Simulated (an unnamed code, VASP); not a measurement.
**PbSe in VASP and in the unnamed code**

POSCAR

```
PbSe
1.0
    0.0000000000     12.0007994136      3.1254421077
    3.1181511075      0.0000000000      3.1254421077
    3.1181511075     12.0007994136      0.0000000000
Pb Se
2 2
Direct
    0.1907300000      0.8052670000      0.1947330000
    0.8052670000      0.1907300000      0.8092700000
    0.6744230000      0.2955810000      0.7044190000
    0.2955810000      0.6744230000      0.3255770000
```

INCAR.step1

```
  PREC = Accurate
  ENCUT = 550
  ISMEAR = 0
  SIGMA = 0.05
  LREAL = False
  LASPH = True
  NELM = 120
  NBANDS = 28
  GGA = PE
  ALGO = Normal
  EDIFF = 1E-5
  LWAVE = True
  LCHARG = False
  GGA_COMPAT = False
```

The input INCAR.step2:

```
  PREC = Accurate
  ENCUT = 550
  EDIFF = 1E-6
  ISMEAR = 0
  SIGMA = 0.05
  LREAL = False
  LASPH = True
  NELM = 120
  ALGO = Normal
  ISIF = 2
  LWAVE = False
  LCHARG = True
  METAGGA = R2SCAN
  LMIXTAU = True
  LELF = True
  LVHAR = True
  NBANDS = 28
  ISTART = 1
  GGA_COMPAT = False
```

Contents of KPOINTS:

```
Automatic mesh
0
Gamma
  8 8 8
```

Input for the unnamed code:

```yaml
crystal:
  lattice:
    - [0.0, 12.0007994136, 3.1254421077]
    - [3.1181511075, 0.0, 3.1254421077]
    - [3.1181511075, 12.0007994136, 0.0]
  atoms:
    - { symbol: Pb, position: [0.19073, 0.805267, 0.194733] }
    - { symbol: Pb, position: [0.805267, 0.19073, 0.80927] }
    - { symbol: Se, position: [0.674423, 0.295581, 0.704419] }
    - { symbol: Se, position: [0.295581, 0.674423, 0.325577] }
basis:
  ecutwfc: 500
  ecutrho_ratio: 4
kpoints:
  mp_grid: { grid: [8, 8, 8] }
hamiltonian:
  xc: r2scan
scf:
  occupations: { method: gaussian, width: 0.05 }
output:
  forces: true
  stress: true
  eigenvalues: true
```

Alike in both runs: task single point; functional r2SCAN; k mesh 8 × 8 × 8; occupations gaussian, width 0.05 eV; no spin polarisation.

|  | VASP | unnamed code |
| --- | --- | --- |
| version | VASP 6.6.1 | unnamed code |
| potentials or method | VASP PAW PBE potentials, release 64 (Pb_d, Se) | scalar-relativistic, plane waves, PAW |
| plane-wave cutoff (eV) | 550 | 500 |
| valence electrons in the cell | 40 | 60 |

VASP gave:

* gap on the k mesh at the Fermi level (eV): 1.88
* least direct gap on the mesh (eV): 1.94
* pressure (GPa): -0.5
* traceless stress, the component that is largest in VASP (GPa): -0.08
* rms of the force components (eV/Å): 0.089

Problem. Which values does the unnamed code return?

Solution. gap on the k mesh at the Fermi level (eV): 1.88; least direct gap on the mesh (eV): 1.94; pressure (GPa): -0.5; traceless stress, the component that is largest in VASP (GPa): -0.10; rms of the force components (eV/Å): 0.095.

VASP's potentials were made for PBE, not for r2SCAN. Atom by atom the forces differ by 0.007 eV/Å (rms over components). VASP's potentials hold 40 valence electrons a cell and the unnamed code's 60, so a difference there can come from the potentials and not from the codes.

Neither program's run includes spin-orbit coupling.

Time and hardware:

|  | VASP | unnamed code |
| --- | --- | --- |
| wall time | not given | 34 s |
| run on | 1 core | 4 threads |
| processor | Intel Xeon Platinum 8259CL (Skylake/Cascade Lake) | Arm Neoverse V1 |
| launch command | `mpirun -np 1 vasp_std > vasp.out` | `dft run input.yaml --threads 4 --pin off --max-ram 9216MiB --backend cpu --events-out ev --progress --plain --runs-dir out` |

Each time is that of a single run on a host shared with other jobs, which can slow it. A run may also have computed things that aren't shown. The unnamed code was a development build. These times show the scale of the cost.
